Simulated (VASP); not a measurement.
# AgI (P6_3mc) in VASP: notebook, part 2 of 2

VASP 6.6.1. Earlier steps stand in the parts before.

## (5) Single point, r2SCAN

This run uses another cell than the first one, of 36.36 Å³/atom.

POSCAR

```
AgI
1.0
    4.6800228549      0.0000000000      0.0000000000
   -2.3400114275      4.0530186827      0.0000000000
    0.0000000000      0.0000000000      7.6674884246
I Ag
2 2
Direct
    0.3333333333      0.6666666667      0.5000000000
    0.6666666667      0.3333333333      0.0000000000
    0.3333333333      0.6666666667      0.1300000000
    0.6666666667      0.3333333333      0.6300000000
```

INCAR.step1

```
PREC = Accurate ; ENCUT = 550
ISMEAR = -1 ; SIGMA = 0.05
LREAL = F ; LASPH = T
NELM = 120 ; NBANDS = 26
GGA = PE ; ALGO = Normal
EDIFF = 1E-5 ; LWAVE = T
LCHARG = F ; GGA_COMPAT = F
```

INCAR.step2

```
PREC = Accurate ; ENCUT = 550
EDIFF = 1E-6 ; ISMEAR = -1
SIGMA = 0.05 ; LREAL = F
LASPH = T ; NELM = 120
ALGO = Normal ; ISIF = 2
LWAVE = F ; LCHARG = F
METAGGA = R2SCAN ; LMIXTAU = T
NBANDS = 26 ; ISTART = 1
GGA_COMPAT = F
```

KPOINTS

```
Automatic mesh
0
Gamma
  7 7 4
```

Potentials or basis: VASP PAW PBE potentials, release 64 (I, Ag).

On the command line:

```console
$ cat potpaw_PBE.64/I/POTCAR potpaw_PBE.64/Ag/POTCAR > POTCAR
$ cp INCAR.step1 INCAR
$ mpirun -np 1 vasp_std > vasp.out
$ cp INCAR.step2 INCAR
$ mpirun -np 1 vasp_std > vasp.out
```

OUTCAR:

```text
PREC = Accurate
   ENCUT = 550
   EDIFF = 1E-6
   ISMEAR = -1
   LREAL = F
   LASPH = T
   NELM = 120
   ISIF = 2
   METAGGA = R2SCAN
   ISTART = 1

 ion  position               nearest neighbor table
   1  0.333  0.667  0.500-   3 2.84   4 2.88   4 2.88   4 2.88
   2  0.667  0.333  0.000-   4 2.84   3 2.88   3 2.88   3 2.88
   3  0.333  0.667  0.130-   1 2.84   2 2.88   2 2.88   2 2.88
   4  0.667  0.333  0.630-   2 2.84   1 2.88   1 2.88   1 2.88

  LATTYP: Found a hexagonal cell.
[... 893 lines left out ...]
  FORCE on cell =-STRESS in cart. coord.  units (eV):
  Direction    XX          YY          ZZ          XY          YZ          ZX
  --------------------------------------------------------------------------------------
  -------------------------------------------------------------------------------------
  Total       -0.7413481     -0.7413481     -0.4174559      0.0000000      0.0000000      0.0000000
  in kB       -8.1668208     -8.1668208     -4.5987674      0.0000000      0.0000000      0.0000000
  external PRESSURE =      -6.9774697 kB  Pullay stress =       0.0000000 kB

 VOLUME and BASIS-vectors are now :
 -----------------------------------------------------------------------------
  energy-cutoff  :      550.00
  volume of cell :      145.44
      direct lattice vectors                 reciprocal lattice vectors
     4.680022855  0.000000000  0.000000000     0.213674170  0.123364840  0.000000000
    -2.340011427  4.053018683  0.000000000     0.000000000  0.246729679  0.000000000
     0.000000000  0.000000000  7.667488425     0.000000000  0.000000000  0.130420803

 POSITION                                       TOTAL-FORCE (eV/Angst)
 -----------------------------------------------------------------------------------
     -0.00000      2.70201      3.83374         0.000000     -0.000000      0.063261
      2.34001      1.35101      0.00000        -0.000000      0.000000      0.063261
     -0.00000      2.70201      0.99677         0.000000     -0.000000     -0.063261
      2.34001      1.35101      4.83052        -0.000000      0.000000     -0.063261
 -----------------------------------------------------------------------------------
    total drift:                               -0.000000     -0.000000     -0.003847

  FREE ENERGIE OF THE ION-ELECTRON SYSTEM (eV)
  ---------------------------------------------------
  free  energy   TOTEN  =       -93.0434637880 eV

  energy  without entropy=      -93.0434637876  energy(sigma->0) =      -93.04346379
```

OUTCAR.step1:

```text
PREC = Accurate
   ENCUT = 550
   ISMEAR = -1
   LREAL = F
   LASPH = T
[... 923 lines left out ...]
     -0.00000      2.70201      3.83374        -0.000000     -0.000000      0.063467
      2.34001      1.35101      0.00000         0.000000      0.000000      0.063467
     -0.00000      2.70201      0.99677        -0.000000     -0.000000     -0.063467
      2.34001      1.35101      4.83052         0.000000     -0.000000     -0.063467
 -----------------------------------------------------------------------------------
    total drift:                               -0.000000     -0.000000     -0.001051

  FREE ENERGIE OF THE ION-ELECTRON SYSTEM (eV)
  ---------------------------------------------------
  free  energy   TOTEN  =        -9.5783126678 eV

  energy  without entropy=       -9.5783126335  energy(sigma->0) =       -9.57831265
```

OSZICAR.step1:

```text
N       E                     dE             d eps       ncg     rms          rms(c)
DAV:   1     0.210533738403E+03    0.21053E+03   -0.15993E+04  1248   0.124E+03
DAV:   2     0.124951605161E+01   -0.20928E+03   -0.20087E+03  1396   0.240E+02
DAV:   3    -0.954271844644E+01   -0.10792E+02   -0.10725E+02  1526   0.534E+01
DAV:   4    -0.974125572117E+01   -0.19854E+00   -0.19846E+00  1586   0.709E+00
DAV:   5    -0.974263912875E+01   -0.13834E-02   -0.13834E-02  1462   0.696E-01    0.634E+00
DAV:   6    -0.957553090162E+01    0.16711E+00   -0.54829E-01  1284   0.811E+00    0.474E+00
DAV:   7    -0.957764490973E+01   -0.21140E-02   -0.14932E-01  1304   0.177E+00    0.186E+00
DAV:   8    -0.957793566539E+01   -0.29076E-03   -0.10151E-02  1326   0.924E-01    0.420E-01
DAV:   9    -0.957819919562E+01   -0.26353E-03   -0.23213E-03  1384   0.446E-01    0.898E-02
DAV:  10    -0.957825086592E+01   -0.51670E-04   -0.15618E-04  1318   0.140E-01    0.330E-02
DAV:  11    -0.957831800350E+01   -0.67138E-04   -0.14431E-04  1302   0.814E-02    0.385E-02
DAV:  12    -0.957831266782E+01    0.53357E-05   -0.11174E-05  1024   0.337E-02
   1 F= -.95783127E+01 E0= -.95783127E+01  d E =-.342871E-07
```

It took 7.3 min on 1 thread of Oxide Virtual Turin-like, shared host; peak memory 0.3 GiB.

What came out:

```yaml
Free_energy: -93.0435 eV
Pressure: -0.7 GPa
Largest_force: 0.063 eV/Å
Band_gap_on_the_k_mesh: 1.84 eV
```

Forces on the atoms (eV/Å):
```
I    0.000  0.000  0.063
I    0.000  0.000  0.063
Ag   0.000  0.000 -0.063
Ag   0.000  0.000 -0.063
```

Caveat: the PAW data sets were made with another functional, which shifts forces and pressure a little; spin-orbit coupling is left out, which moves the levels of the heavy elements. r2SCAN opens gaps a little over a GGA but as a rule still falls short of measured ones.

## (6) The runs side by side

```csv
cell,gap on the mesh (eV),pressure (GPa),largest force (eV/Å)
"a = 4.590, b = 4.590, c = 7.520 Å, angles 90.0, 90.0, 120.0°, 4 atoms",1.84,1.0,0.08
"a = 4.620, b = 4.620, c = 7.570 Å, angles 90.0, 90.0, 120.0°, 4 atoms",1.84,0.4,0.07
"a = 4.650, b = 4.650, c = 7.619 Å, angles 90.0, 90.0, 120.0°, 4 atoms",1.84,-0.2,0.07
"a = 4.680, b = 4.680, c = 7.667 Å, angles 90.0, 90.0, 120.0°, 4 atoms",1.84,-0.7,0.06
```

Alike in all rows: task single point; level r2SCAN; potentials or basis VASP PAW PBE potentials, release 64 (I, Ag); no spin polarisation; k mesh 7 × 7 × 4; cutoff (eV) 550; smearing fermi-dirac 0.05 eV.

Caveats: the PAW data sets were made with another functional, which shifts forces and pressure a little; spin-orbit coupling is left out, which moves the levels of the heavy elements.

Total energies depend on the potentials used, so only differences within one code and one set of settings carry meaning.
